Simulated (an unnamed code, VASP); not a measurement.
**LaSI: VASP beside the unnamed code**

The input POSCAR:

```
LaSI
1.0
    4.2391350038      0.0000000000      0.0000000000
   -2.1195675019      3.6711986033      0.0000000000
    0.0000000000      0.0000000000     32.0000000000
La S I
1 1 1
Direct
    0.0000000000      0.0000000000      0.5102930041
    0.3333333333      0.6666666667      0.5512968178
    0.3333333333      0.6666666667      0.4384101781
```

INCAR.step1

```
ALGO = Normal
DIPOL = 0.5 0.5 0.500
EDIFF = 1E-5
ENCUT = 440
GGA = PE
GGA_COMPAT = False
IDIPOL = 3
ISMEAR = 0
LASPH = True
LCHARG = False
LDIPOL = True
LMAXMIX = 6
LREAL = False
LWAVE = True
NBANDS = 19
NELM = 200
NELMDL = -8
PREC = Accurate
SIGMA = 0.02
```

The input INCAR.step2:

```
ALGO = Normal
DIPOL = 0.5 0.5 0.500
EDIFF = 1E-6
ENCUT = 440
GGA_COMPAT = False
IDIPOL = 3
ISIF = 2
ISMEAR = 0
ISTART = 1
LASPH = True
LCHARG = False
LDIPOL = True
LMAXMIX = 6
LMIXTAU = True
LREAL = False
LWAVE = False
METAGGA = R2SCAN
NBANDS = 19
NELM = 200
PREC = Accurate
SIGMA = 0.02
```

File KPOINTS:

```
k-points
0
Gamma
  6 6 1
```

Input for the unnamed code:

```yaml
crystal:
  lattice:
    - [4.2391350038, 0.0, 0.0]
    - [-2.1195675019, 3.6711986033, 0.0]
    - [0.0, 0.0, 32.0]
  atoms:
    - { symbol: La, position: [0.0, 0.0, 0.5102930041] }
    - { symbol: S, position: [0.3333333333, 0.6666666667, 0.5512968178] }
    - { symbol: I, position: [0.3333333333, 0.6666666667, 0.4384101781] }
  periodic: [true, true, false]
basis:
  ecutwfc: 500
kpoints:
  mp_grid: { grid: [6, 6, 1] }
  band_path:
    path:
      - [0, 0, 0]
      - [0.5, 0, 0]
      - [0.3333333333333, 0.3333333333333, 0]
      - [0, 0, 0]
    npoints: 8
hamiltonian:
  xc: r2scan
scf:
  occupations: { method: gaussian, width: 0.02 }
output:
  forces: true
  stress: true
  eigenvalues: true
  hubbard: { sites: [{ species: La, l: f }] }
  populations: true
```

Alike in both runs: task single point; functional r2SCAN; k mesh 6 × 6 × 1; occupations gaussian, width 0.02 eV; no spin polarisation.

|  | VASP | unnamed code |
| --- | --- | --- |
| version | VASP 6.6.1 | unnamed code |
| potentials or method | VASP PAW PBE potentials, release 64 (La, S, I) | scalar-relativistic, plane waves, PAW |
| plane-wave cutoff (eV) | 440 | 500 |
| valence electrons in the cell | 24 | 34 |

VASP gave:

* gap on the k mesh at the Fermi level (eV): 2.91
* least direct gap on the mesh (eV): 2.91
* rms of the force components (eV/Å): 0.029

Task: What did the unnamed code give for the same quantities?

Result: gap on the k mesh at the Fermi level (eV): 2.90; least direct gap on the mesh (eV): 2.90; rms of the force components (eV/Å): 0.035.

VASP's potentials were made for PBE, not for r2SCAN. Atom by atom the forces differ by 0.007 eV/Å (rms over components). With one functional, cell and mesh, what is left measures potentials, basis and numerics. VASP's potentials hold 24 valence electrons a cell and the unnamed code's 34, so a difference there can come from the potentials and not from the codes.

Neither program's run includes spin-orbit coupling.

Time and hardware:

|  | VASP | unnamed code |
| --- | --- | --- |
| wall time | not given | 28 s |
| run on | 1 core | 2 threads |
| processor | Intel Xeon 8481C | Arm Neoverse V1 |
| launch command | `mpirun -np 1 vasp_std > vasp.out` | `dft run input.yaml --threads 2 --pin off --max-ram 5632MiB --backend cpu --events-out ev --progress --plain --runs-dir out` |

Each time is that of a single run on a host shared with other jobs, which can slow it. A time includes anything else that the run computed. The unnamed code was a development build.
